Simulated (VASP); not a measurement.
HfTeS: single point with r2SCAN

System: HfTeS, a slab with vacuum.

```
CELL_PARAMETERS angstrom
3.82322 0.00000 0.00000
-1.91161 3.31101 0.00000
0.00000 0.00000 30.89109
ATOMIC_POSITIONS crystal
Hf 0.00000 0.00000 0.29771
S 0.33333 0.66667 0.33902
Te 0.66667 0.33333 0.23731
```

* Program: VASP 6.6.1
* Task: single point
* Functional: r2SCAN
* Potentials or basis: VASP PAW PBE potentials, release 64 (Hf_pv, S, Te)
* Cutoff: 440 eV
* k mesh: 6 × 6 × 1
* Occupations: fermi-dirac, width 0.02 eV
* Spin: no spin polarisation

```
Largest force          : 0.083 eV/Å
Band gap on the k mesh : 0.27 eV (least direct gap 0.87 eV)
```

Forces in eV/Å, atoms in the order of the input:
```
Hf   0.000  0.000 -0.020
S    0.000  0.000 -0.063
Te   0.000  0.000  0.083
```

Levels at points of the mesh, in eV from the valence-band top:
```
           k point  band 9  band 10  band 11  band 12  band 13  band 14
(0.00, 0.00, 0.00)   -2.13     0.00     0.00     0.87     0.87     1.70
(0.50, 0.00, 0.00)   -3.48    -2.34    -1.45     0.27     2.59     2.61
```

It took 9.9 min on 1 thread of Intel(R) Xeon(R) Processor (Emerald Rapids), with other jobs on the host, peak memory 0.47 GiB.

Caveat: semilocal functionals underestimate gaps, and a narrow one can read as zero; the PAW data sets were made with another functional, which shifts forces and pressure a little; spin-orbit coupling is left out, which moves the levels of the heavy elements.
